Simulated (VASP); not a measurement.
Input of a VASP 6.6.1 run:

Contents of INCAR:

```
SYSTEM = K2S
PREC = Accurate ; ENCUT = 500
EDIFF = 1E-6 ; ISMEAR = 0
SIGMA = 0.01 ; LREAL = .False.
LASPH = .True. ; NELM = 120
ALGO = Normal ; ISIF = 2
LWAVE = .False. ; LCHARG = .False.
GGA = PS ; NBANDS = 19
GGA_COMPAT = .False.
```

File KPOINTS:

```
regular mesh
0
Gamma
  4 4 4
  0 0 0
```

File POSCAR:

```
K2S
1.0
    0.0000000000      3.7027187002      3.7027187002
    3.7027187002      0.0000000000      3.7027187002
    3.7027187002      3.7027187002      0.0000000000
K S
2 1
Direct
    0.2500000000      0.2500000000      0.2500000000
    0.7500000000      0.7500000000      0.7500000000
    0.0000000000      0.0000000000      0.0000000000
```

Potentials or basis: VASP PAW PBE potentials, release 64 (K_sv, S).

Run with:

```console
$ cat potpaw_PBE.64/K_sv/POTCAR potpaw_PBE.64/S/POTCAR > POTCAR
$ mpirun -np 1 vasp_std > vasp.out
```

Question: Predict the pressure.

Answer: -0.5 GPa.

Question: Estimate the band gap on the k mesh.

Answer: 2.28 eV (least direct gap 2.48 eV).

Caveat: the PAW data sets were made with another functional, which shifts forces and pressure a little. As with any semilocal functional, this PBEsol gap is likely too small.

Run time: the PBEsol single point behind this (3 atoms in its input) took 35 s of wall time on one MPI rank of AMD EPYC 7R43 (Zen 3). The host was shared with other jobs.
